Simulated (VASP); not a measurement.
Here is a VASP 6.6.1 calculation.

The input INCAR:

```
PREC = Accurate ; ENCUT = 520
EDIFF = 1E-6 ; ISMEAR = -1
SIGMA = 0.01 ; LREAL = F
LASPH = T ; NELM = 120
ALGO = Normal ; ISIF = 2
LWAVE = F ; LCHARG = T
GGA = PE ; LELF = T
LVHAR = T ; NELECT = 162.0
NBANDS = 96 ; GGA_COMPAT = F
```

The input KPOINTS:

```
Automatic mesh
0
Gamma
  1 1 1
```

The input POSCAR:

```
Hf6MgO16
1.0
    0.0000000000      5.0697034800      5.1017273300
    5.2943205200      0.0000000000      5.1017273300
    5.2943205200      5.0697034800      0.0000000000
Hf Mg O
6 1 16
Direct
    0.2411694728      0.0294104525      0.0075744636
    0.7746925393      0.9966949566      0.4660372242
    0.2120356485      0.0572578498      0.4739464831
    0.7121634019      0.5301577944      0.0177946745
    0.2153644536      0.5109587621      0.4612626930
    0.7853499198      0.9803812566      0.9516001868
    0.5245207127      0.5508219399      0.6872523277
   -0.0256669531      0.2681330671      0.1199586611
    0.5252661309      0.8633116079      0.5259537326
    0.3517168888      0.4156020498      0.6955388375
    0.9225110126      0.9214332814      0.1769953041
    0.1386866866      0.3876573978      0.3302281148
    0.6121687148      0.9075896922      0.8239941750
    0.3660919701      0.6805292338      0.1206179548
    0.8501483631      0.1514496584      0.5973147931
    0.1332513345      0.8539797882      0.4147193724
    0.6626493341      0.3245953135      0.9262743637
    0.4163350851      0.0662602872      0.1413616345
    0.8877008629      0.6006487702      0.6697089602
    0.1867190103      0.1572401797      0.7174171030
    0.7322334003      0.6694751853      0.1795901448
    0.1190009308      0.8004439350      0.8150213486
    0.5519324051      0.2932975967      0.3521778684
```

Potentials or basis: VASP PAW PBE potentials, release 64 (Hf_pv, Mg, O).

Command:

```sh
$ cat potpaw_PBE.64/Hf_pv/POTCAR potpaw_PBE.64/Mg/POTCAR potpaw_PBE.64/O/POTCAR > POTCAR
$ mpirun -np 1 vasp_gam > vasp.out
```

**Question.** Predict the largest force.

**Answer.** 0.152 eV/Å.

Forces on the atoms (eV/Å):
```
Hf   0.023  0.001 -0.032
Hf  -0.028  0.001  0.016
Hf   0.039 -0.008 -0.032
Hf   0.016 -0.002 -0.050
Hf  -0.045  0.000 -0.014
Hf  -0.028  0.008 -0.042
Mg   0.010 -0.008  0.005
O   -0.063 -0.065 -0.024
O    0.055 -0.067  0.038
O   -0.054 -0.121 -0.009
O    0.061 -0.051  0.002
O    0.030  0.149 -0.002
O   -0.017  0.046  0.031
O    0.053  0.086  0.032
O   -0.072  0.109 -0.039
O    0.023 -0.010 -0.012
O    0.008  0.068  0.033
O   -0.007 -0.002 -0.052
O    0.004  0.050  0.049
O   -0.024  0.027  0.009
O   -0.074 -0.119  0.056
O    0.070 -0.102  0.027
O    0.022  0.012  0.009
```

Caveat: the k points lie up to 1.06 Å⁻¹ apart, too coarse for converged energies, forces and pressures; the cell carries a net charge on a neutralising background, which shifts energy and pressure.

Run time: the PBE single point behind this (23 atoms in its input) took 1.7 min of wall time on one MPI rank of Intel Xeon 8481C. The host was shared with other jobs.
